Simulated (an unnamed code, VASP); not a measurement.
One calculation of EuS, two programs

Contents of POSCAR:

```
EuS
1.0
    0.0000000000      2.9726191535      2.9726191535
    2.9726191535      0.0000000000      2.9726191535
    2.9726191535      2.9726191535      0.0000000000
Eu S
1 1
Direct
    0.5000000000      0.5000000000      0.5000000000
    0.0000000000      0.0000000000      0.0000000000
```

File INCAR.step1:

```
SYSTEM = EuS
PREC     = Accurate       ! precision mode
ENCUT    = 800            ! plane-wave cutoff, eV
ISMEAR   = 0              ! smearing method
SIGMA    = 0.05           ! smearing width, eV
LREAL    = .False.        ! projectors in reciprocal space
LASPH    = .True.         ! aspherical terms in the spheres
NELM     = 200            ! most SCF steps
ISPIN    = 2              ! spin polarisation
MAGMOM   = 7.57 -0.08     ! initial moments
LMAXMIX  = 6              ! l up to which the mixer works
LDAU     = .True.         ! DFT+U
LDAUTYPE = 2            
LDAUL    = 3 -1           ! shell
LDAUU    = 4 0            ! U, eV
LDAUJ    = 0 0          
NBANDS   = 22             ! bands
GGA      = PE             ! functional
ALGO     = Normal         ! electronic algorithm
EDIFF    = 1E-5           ! SCF threshold, eV
LWAVE    = .True.         ! write WAVECAR
LCHARG   = .False.        ! write CHGCAR
GGA_COMPAT= .False.
```

INCAR.step2

```
SYSTEM = EuS
PREC     = Accurate       ! precision mode
ENCUT    = 800            ! plane-wave cutoff, eV
EDIFF    = 1E-6           ! SCF threshold, eV
ISMEAR   = 0              ! smearing method
SIGMA    = 0.05           ! smearing width, eV
LREAL    = .False.        ! projectors in reciprocal space
LASPH    = .True.         ! aspherical terms in the spheres
NELM     = 200            ! most SCF steps
ALGO     = Normal         ! electronic algorithm
ISIF     = 2              ! what is computed and relaxed
LWAVE    = .False.        ! write WAVECAR
LCHARG   = .True.         ! write CHGCAR
ISPIN    = 2              ! spin polarisation
MAGMOM   = 7.57 -0.08     ! initial moments
LORBIT   = 11             ! projections on sites
LMAXMIX  = 6              ! l up to which the mixer works
LDAU     = .True.         ! DFT+U
LDAUTYPE = 2            
LDAUL    = 3 -1           ! shell
LDAUU    = 4 0            ! U, eV
LDAUJ    = 0 0          
LDAUPRINT= 1            
METAGGA  = R2SCAN         ! meta-GGA
LMIXTAU  = .True.       
LUSE_VDW = .True.       
IVDW_NL  = 2            
BPARAM   = 11.95        
CPARAM   = 0.0093       
LELF     = .True.         ! ELF
LVHAR    = .True.       
NBANDS   = 22             ! bands
ISTART   = 1            
GGA_COMPAT= .False.
```

File KPOINTS:

```
regular mesh
0
Gamma
  8 8 8
  0 0 0
```

Input for the unnamed code:

```yaml
crystal:
  lattice:
    - [0.0, 2.9726191535, 2.9726191535]
    - [2.9726191535, 0.0, 2.9726191535]
    - [2.9726191535, 2.9726191535, 0.0]
  atoms:
    - { symbol: Eu, position: [0.5, 0.5, 0.5], spin: 7.57 }
    - { symbol: S, position: [0.0, 0.0, 0.0] }
basis:
  ecutwfc: 500
  ecutrho_ratio: 4
kpoints:
  mp_grid: { grid: [8, 8, 8] }
hamiltonian:
  xc: r2scan
  dispersion: rvv10
  hubbard:
    sites:
      - { species: Eu, l: f, u_eff: 4.0, starting_ns: start.occupation_matrices }
    ns_hold: { iters: 6 }
scf:
  occupations: { method: gaussian, width: 0.05 }
  lower_state_search: "off"
output:
  forces: true
  stress: true
  eigenvalues: true
  populations: true
  hubbard: { sites: [{ species: Eu, l: f }] }
magnetization:
  spin_polarized: true
```

Alike in both runs: task single point; functional r2SCAN; dispersion rVV10; k mesh 8 × 8 × 8; occupations gaussian, width 0.05 eV; collinear spin; Hubbard terms Eu f U = 4.0 eV.

```csv
,VASP,unnamed code
version,VASP 6.6.1,unnamed code
potentials or method,"VASP PAW PBE potentials, release 64 (Eu, S)","scalar-relativistic, plane waves, PAW"
plane-wave cutoff (eV),800,500
valence electrons in the cell,23,23
```

|  | VASP | unnamed code | unnamed code less VASP |
| --- | --- | --- | --- |
| gap on the k mesh at the Fermi level (eV) | 0.06 | 0.41 | +0.349 |
| least direct gap on the mesh (eV) | 0.28 | 0.71 | +0.432 |
| pressure (GPa) | -0.5 | -0.6 | -0.03 |
| net moment per atom (μB) | 3.50 | 3.50 | 0.000 |
| size of the moment on the site where the two differ most (μB) | 6.62 | 6.88 | +0.261 |

VASP's potentials were made for PBE, not for r2SCAN. Site moments also hang on the region over which each program counts them. The programs project onto different local orbitals, so the same U acts differently, and such runs can settle in different states. The unnamed code's warnings: stability check not made.

Neither program's run includes spin-orbit coupling.

How long it took:

- unnamed code: 6.2 s of wall time on 4 threads of an Intel Xeon Platinum 8488C (Sapphire Rapids), started by `dft run input.yaml --threads 4 --pin off --max-ram 6144MiB --backend cpu --events-out ev --progress --plain --runs-dir out`.

Each run was timed once on a shared host, so it is rough. A time includes anything else that the run computed. The unnamed code was a development build. These times show the scale of the cost.
